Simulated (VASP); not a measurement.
# TiAl3 (Pm-3m) in VASP: single point with LDA

Aim: the single point of TiAl3 with LDA.

All numbers are computed with VASP 6.6.1; they aren't measurements. Logs are shortened: lines on timing, memory, paths and dates and some standing lists are left out, and cuts for length are marked.

### Step 1. The cell of the first run

The structure is cubic, space group Pm-3m (No. 221). Conventional cell: a = 3.913 Å, b = 3.913 Å, c = 3.913 Å, α = 90.00°, β = 90.00°, γ = 90.00°. Within 3.6 Å of Ti (site symmetry m-3m) lie 12 Al at 2.77 Å. Al (site symmetry 4/mmm) has 4 Ti at 2.77 Å and 8 Al at 2.77 Å within 3.6 Å.

### Step 2. Single point, LDA

INCAR

```
SYSTEM = TiAl3
PREC = Accurate ; ENCUT = 500
EDIFF = 1E-6 ; ISMEAR = 0
SIGMA = 0.05 ; LREAL = .FALSE.
LASPH = .TRUE. ; NELM = 120
ALGO = Normal ; ISIF = 2
LWAVE = .FALSE. ; LCHARG = .FALSE.
GGA = CA ; NBANDS = 18
GGA_COMPAT = .FALSE.
```

KPOINTS

```
Automatic mesh
0
G
  5 5 5
  0 0 0
```

POSCAR

```
TiAl3
1.0
    3.9132682969      0.0000000000      0.0000000000
    0.0000000000      3.9132682969      0.0000000000
    0.0000000000      0.0000000000      3.9132682969
Ti Al
1 3
Direct
    0.0000000000      0.0000000000      0.0000000000
    0.5000000000      0.5000000000      0.0000000000
    0.5000000000      0.0000000000      0.5000000000
    0.0000000000      0.5000000000      0.5000000000
```

Potentials or basis: VASP PAW LDA potentials, release 64 (Ti_sv, Al).

Started as:

```
$ cat potpaw_LDA.64/Ti_sv/POTCAR potpaw_LDA.64/Al/POTCAR > POTCAR
$ mpirun -np 1 vasp_std > vasp.out
```

OUTCAR:

```text
SYSTEM = TiAl3
   PREC = Accurate
   ENCUT = 500
   EDIFF = 1E-6
   ISMEAR = 0
   LREAL = .FALSE.
   LASPH = .TRUE.
   NELM = 120
   ISIF = 2
   GGA = CA

 ion  position               nearest neighbor table
   1  0.000  0.000  0.000-   2 2.77   3 2.77   4 2.77   3 2.77   4 2.77   2 2.77   4 2.77   4 2.77
                             2 2.77   3 2.77   3 2.77   2 2.77
   2  0.500  0.500  0.000-   1 2.77   3 2.77   4 2.77   3 2.77   4 2.77   1 2.77   3 2.77   3 2.77
                             1 2.77   4 2.77   4 2.77   1 2.77
   3  0.500  0.000  0.500-   1 2.77   2 2.77   4 2.77   1 2.77   2 2.77   2 2.77   4 2.77   2 2.77
                             1 2.77   4 2.77   1 2.77   4 2.77
   4  0.000  0.500  0.500-   1 2.77   2 2.77   3 2.77   1 2.77   2 2.77   1 2.77   3 2.77   1 2.77
                             2 2.77   3 2.77   2 2.77   3 2.77

  LATTYP: Found a simple cubic cell.
 ALAT       =     3.9132682969

  Lattice vectors:

 A1 = (   3.9132682969,   0.0000000000,   0.0000000000)
 A2 = (   0.0000000000,   3.9132682969,   0.0000000000)
 A3 = (   0.0000000000,   0.0000000000,   3.9132682969)

Analysis of symmetry for initial positions (statically):
=====================================================================
 Subroutine PRICEL returns:
 Original cell was already a primitive cell.

 Routine SETGRP: Setting up the symmetry group for a
 simple cubic supercell.

 Subroutine GETGRP returns: Found 48 space group operations
 (whereof 48 operations were pure point group operations)
 out of a pool of 48 trial point group operations.

The static configuration has the point symmetry O_h .

Analysis of symmetry for dynamics (positions and initial velocities):
=====================================================================
 Subroutine PRICEL returns:
 Original cell was already a primitive cell.

 Routine SETGRP: Setting up the symmetry group for a
 simple cubic supercell.

 Subroutine GETGRP returns: Found 48 space group operations
 (whereof 48 operations were pure point group operations)
 out of a pool of 48 trial point group operations.

The dynamic configuration has the point symmetry O_h .

 Subroutine INISYM returns: Found 48 space group operations
 (whereof 48 operations are pure point group operations),
 and found     1 'primitive' translations

----------------------------------------------------------------------------------------

                                     Primitive cell

  volume of cell :      59.9265

  direct lattice vectors                    reciprocal lattice vectors
     3.913268297  0.000000000  0.000000000     0.255540874  0.000000000  0.000000000
     0.000000000  3.913268297  0.000000000     0.000000000  0.255540874  0.000000000
     0.000000000  0.000000000  3.913268297     0.000000000  0.000000000  0.255540874

  length of vectors
     3.913268297  3.913268297  3.913268297     0.255540874  0.255540874  0.255540874

  position of ions in fractional coordinates (direct lattice)
     0.000000000  0.000000000  0.000000000
     0.500000000  0.500000000  0.000000000
     0.500000000  0.000000000  0.500000000
     0.000000000  0.500000000  0.500000000

  ion indices of the primitive-cell ions
   primitive index   ion index
                 1           1
                 2           2
                 3           3
                 4           4

----------------------------------------------------------------------------------------

 KPOINTS: Automatic mesh

Automatic generation of k-mesh.
 Grid dimensions read from file:
 generate k-points for:    5    5    5

 Generating k-lattice:

  Cartesian coordinates                     Fractional coordinates (reciprocal lattice)
     0.051108175  0.000000000  0.000000000     0.200000000  0.000000000  0.000000000
     0.000000000  0.051108175  0.000000000     0.000000000  0.200000000  0.000000000
     0.000000000  0.000000000  0.051108175     0.000000000  0.000000000  0.200000000

  Length of vectors
     0.051108175  0.051108175  0.051108175

  Shift w.r.t. Gamma in fractional coordinates (k-lattice)
     0.000000000  0.000000000  0.000000000

 Subroutine IBZKPT returns following result:
 ===========================================

 Found     10 irreducible k-points:

 Following reciprocal coordinates:
            Coordinates               Weight
  0.000000  0.000000  0.000000      1.000000
  0.200000  0.000000  0.000000      6.000000
  0.400000  0.000000  0.000000      6.000000
  0.200000  0.200000  0.000000     12.000000
  0.400000  0.200000  0.000000     24.000000
  0.400000  0.400000  0.000000     12.000000
  0.200000  0.200000  0.200000      8.000000
  0.400000  0.200000  0.200000     24.000000
  0.400000  0.400000  0.200000     24.000000
  0.400000  0.400000  0.400000      8.000000
   k-points           NKPTS =     10   k-points in BZ     NKDIM =     10   number of bands    NBANDS=     18
   number of dos      NEDOS =    301   number of ions     NIONS =      4
   total plane-waves  NPLWV =  27000
   dimension x,y,z NGX =    30 NGY =   30 NGZ =   30
   dimension x,y,z NGXF=    60 NGYF=   60 NGZF=   60
   ions per type =               1   3
   NGX,Y,Z   is equivalent  to a cutoff of  12.74, 12.74, 12.74 a.u.
   NGXF,Y,Z  is equivalent  to a cutoff of  25.49, 25.49, 25.49 a.u.
 SYSTEM =  TiAl3
   PREC   = accura    normal or accurate (medium, high low for compatibility)
   ISTART =      0    job   : 0-new  1-cont  2-samecut
   ICHARG =      2    charge: 1-file 2-atom 10-const
   ISPIN  =      1    spin polarized calculation?
   LNONCOLLINEAR =      F non collinear calculations
   LSORBIT =      F    spin-orbit coupling
   LASPH  =      T    aspherical Exc in radial PAW
   ENCUT  =  500.0 eV  36.75 Ry    6.06 a.u.   7.13  7.13  7.13*2*pi/ulx,y,z
   NELM   =    120;   NELMIN=  2; NELMDL= -5     # of ELM steps
   EDIFF  = 0.1E-05   stopping-criterion for ELM
   LREAL  =      F    real-space projection
   EDIFFG = 0.1E-04   stopping-criterion for IOM
   NSW    =      0    number of steps for IOM
   IBRION =     -1    ionic relax: 0-MD 1-quasi-New 2-CG
   NFREE  =      0    steps in history (QN), initial steepest desc. (CG)
   ISIF   =      2    stress and relaxation
   ISYM   =      2    0-nonsym 1-usesym 2-fastsym
   POTIM  = 0.5000    time-step for ionic-motion
   TEBEG  =    0.0;   TEEND  =   0.0 temperature during run
   PSTRESS=    0.0 pullay stress
   NELECT =      21.0000    total number of electrons
   NUPDOWN=      -1.0000    fix difference up-down
   EMIN   =  10.00;   EMAX   =-10.00  energy-range for DOS
   EFERMI =   0.00;   METHOD = LEGACY
   ISMEAR =     0;   SIGMA  =   0.05  broadening in eV -4-tet -1-fermi 0-gaus
   EFERMI_NEDOS =   21; number of points for ismear=-14 and -15
   IALGO  =     38    algorithm
   IMIX   =      4    mixing-type and parameters
     AMIX     =   0.40;   BMIX     =  1.00
     AMIX_MAG =   1.60;   BMIX_MAG =  1.00
  volume/ion in A,a.u.               =      14.98       101.10
  Fermi-wavevector in a.u.,A,eV,Ry     =   1.154184  2.181091 18.124868  1.332140
  Thomas-Fermi vector in A             =   2.290822
   LORBIT       =      0    0 simple, 1 ext, 2 COOP (PROOUT), +10 PAW based schemes
   GGA     = CA    functional components
   LHFCALC =     F    Hartree Fock is set to
   AEXX    =    0.0000 exact exchange contribution
   IVDW    =     0    specifies the selected vdW correction
   LEPSILON=     F    determine dielectric tensor
   LRPA    =     F    only Hartree local field effects (RPA)
 non-spin polarized calculation
 Gauss-broadening in eV      SIGMA  =   0.05
  energy-cutoff  :      500.00
  volume of cell :       59.93
 maximum number of plane-waves:      1532
 NGX is ok and might be reduce to    30

 number of electron      20.9999995 magnetization

 Free energy of the ion-electron system (eV)
  ---------------------------------------------------
  ext. energy  EPLUGINS =         0.00000000
  ---------------------------------------------------
  free energy    TOTEN  =       -22.71242932 eV

  energy without entropy =      -22.70701548  energy(sigma->0) =      -22.70972240

 E-fermi :   9.2538     XC(G=0): -11.1573

 val. band max:        9.2520085988   @ k =   0.4000   0.2000   0.0000
 cond. band min:       9.3683935533   @ k =   0.0000   0.0000   0.0000
 fundamental gap:      0.1163849545
 Fermi energy:         9.2538468264

 k-point     1 :       0.0000    0.0000    0.0000
  band No.  band energies     occupation
      1     -46.9726      2.00000
      2     -23.6696      2.00000
      3     -23.6696      2.00000
      4     -23.6696      2.00000
      5      -1.7262      2.00000
      6       6.0665      2.00000
[... 10 lines left out ...]
     17      15.0785      0.00000
     18      15.0785      0.00000

 k-point     2 :       0.2000    0.0000    0.0000
  band No.  band energies     occupation
      1     -46.9722      2.00000
      2     -23.6781      2.00000
      3     -23.6690      2.00000
      4     -23.6690      2.00000
      5      -1.3311      2.00000
      6       4.1540      2.00000
[... 10 lines left out ...]
     17      14.2950      0.00000
     18      14.2950      0.00000

 k-point     3 :       0.4000    0.0000    0.0000
  band No.  band energies     occupation
      1     -46.9716      2.00000
      2     -23.6919      2.00000
      3     -23.6680      2.00000
      4     -23.6680      2.00000
      5      -0.2100      2.00000
      6       1.8366      2.00000
[... 10 lines left out ...]
     17      12.7447      0.00000
     18      14.8956      0.00000

 k-point     4 :       0.2000    0.2000    0.0000
  band No.  band energies     occupation
      1     -46.9719      2.00000
      2     -23.6777      2.00000
      3     -23.6770      2.00000
      4     -23.6684      2.00000
      5      -0.9449      2.00000
      6       4.3527      2.00000
[... 81 lines left out ...]
      4     -23.6750      2.00000
      5       0.4927      2.00000
      6       2.5418      2.00000
[... 10 lines left out ...]
     17      14.2125      0.00000
     18      14.7191      0.00000

 k-point     9 :       0.4000    0.4000    0.2000
  band No.  band energies     occupation
      1     -46.9704      2.00000
      2     -23.6882      2.00000
      3     -23.6880      2.00000
      4     -23.6741      2.00000
      5       1.4554      2.00000
      6       3.4483      2.00000
[... 10 lines left out ...]
     17      13.4935      0.00000
     18      15.5286      0.00000

 k-point    10 :       0.4000    0.4000    0.4000
  band No.  band energies     occupation
      1     -46.9699      2.00000
      2     -23.6867      2.00000
      3     -23.6863      2.00000
      4     -23.6863      2.00000
      5       2.4058      2.00000
      6       4.0193      2.00000
[... 10 lines left out ...]
     17      12.4487      0.00000
     18      18.4680      0.00000

------------------------ aborting loop because EDIFF is reached ----------------------------------------

  FORCE on cell =-STRESS in cart. coord.  units (eV):
  Direction    XX          YY          ZZ          XY          YZ          ZX
  --------------------------------------------------------------------------------------
  -------------------------------------------------------------------------------------
  Total        0.0610170      0.0610170      0.0610170      0.0000000      0.0000000     -0.0000000
  in kB        1.6313340      1.6313340      1.6313340      0.0000000      0.0000000     -0.0000000
  external PRESSURE =       1.6313340 kB  Pullay stress =       0.0000000 kB

 VOLUME and BASIS-vectors are now :
 -----------------------------------------------------------------------------
  energy-cutoff  :      500.00
  volume of cell :       59.93
      direct lattice vectors                 reciprocal lattice vectors
     3.913268297  0.000000000  0.000000000     0.255540874  0.000000000  0.000000000
     0.000000000  3.913268297  0.000000000     0.000000000  0.255540874  0.000000000
     0.000000000  0.000000000  3.913268297     0.000000000  0.000000000  0.255540874

 POSITION                                       TOTAL-FORCE (eV/Angst)
 -----------------------------------------------------------------------------------
      0.00000      0.00000      0.00000         0.000000      0.000000      0.000000
      1.95663      1.95663      0.00000         0.000000      0.000000      0.000000
      1.95663      0.00000      1.95663         0.000000      0.000000      0.000000
      0.00000      1.95663      1.95663         0.000000      0.000000      0.000000
 -----------------------------------------------------------------------------------
    total drift:                                0.000000     -0.000000      0.000000

  FREE ENERGIE OF THE ION-ELECTRON SYSTEM (eV)
  ---------------------------------------------------
  free  energy   TOTEN  =       -22.7124293228 eV

  energy  without entropy=      -22.7070154776  energy(sigma->0) =      -22.70972240
```

Run time: 8.6 s. Hardware: 1 thread of Intel Xeon 8481C, shared host; peak memory 0.14 GiB.

What came out:

```
Free energy            : -22.7124 eV
Pressure               : 0.2 GPa
Band gap on the k mesh : zero (an odd number of electrons rules out a gap without spin polarisation)
```

Levels at points of the mesh, in eV from the Fermi level:
| k point | band 7 | band 8 | band 9 | band 10 | band 11 | band 12 | band 13 | band 14 |
| --- | --- | --- | --- | --- | --- | --- | --- | --- |
| (0.00, 0.00, 0.00) | -3.19 | -2.17 | -2.17 | -2.17 | 0.11 | 0.11 | 0.11 | 0.73 |

The gap in the log of VASP goes by the Fermi energy; the results here count the filled bands.